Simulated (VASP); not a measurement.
Input of a VASP 6.6.1 run:

Contents of INCAR:

```
SYSTEM = C
PREC = Accurate ; ENCUT = 600
EDIFF = 1E-6 ; ISMEAR = 0
SIGMA = 0.1 ; LREAL = .FALSE.
LASPH = .TRUE. ; NELM = 60
ALGO = Normal ; ISIF = 3
LWAVE = .FALSE. ; LCHARG = .FALSE.
GGA = PE ; IBRION = 2
NSW = 90 ; EDIFFG = -0.04
```

The input KPOINTS:

```
Automatic mesh
0
G
  12 12 2
  0 0 0
```

POSCAR

```
C
1.0
    2.4669762428      0.0000000000      0.0000000000
   -1.2334881214      2.1364640968      0.0000000000
    0.0000000000      0.0000000000     12.0778543202
C
4
Direct
    0.0000000000      0.0000000000      0.2500000000
    0.0000000000      0.0000000000      0.7500000000
    0.3333333333      0.6666666667      0.2500000000
    0.6666666667      0.3333333333      0.7500000000
```

Potentials or basis: VASP PAW PBE potentials, release 64 (C).

Run with:

```bash
$ cat potpaw_PBE.64/C/POTCAR > POTCAR
$ mpirun -np 1 vasp_std > vasp.out
```

Problem. What does it give for the band gap on the k mesh?

Solution. Zero (filled and empty bands touch).

Stress tensor (GPa, compression positive):
```
 0.00  0.00  0.00
 0.00  0.00  0.00
 0.00  0.00 -0.21
```

Caveat: the relaxation moved the vacuum too, so the length across it says nothing of the material; this functional lacks dispersion, which binds layers or chains, so the pressure and a relaxed spacing across them are unreliable.

Cost: the PBE cell relaxation behind this (4 atoms in its input) took 49 s of wall time on one MPI rank of AMD EPYC 7R13. The host was shared with other jobs, which can slow a run.
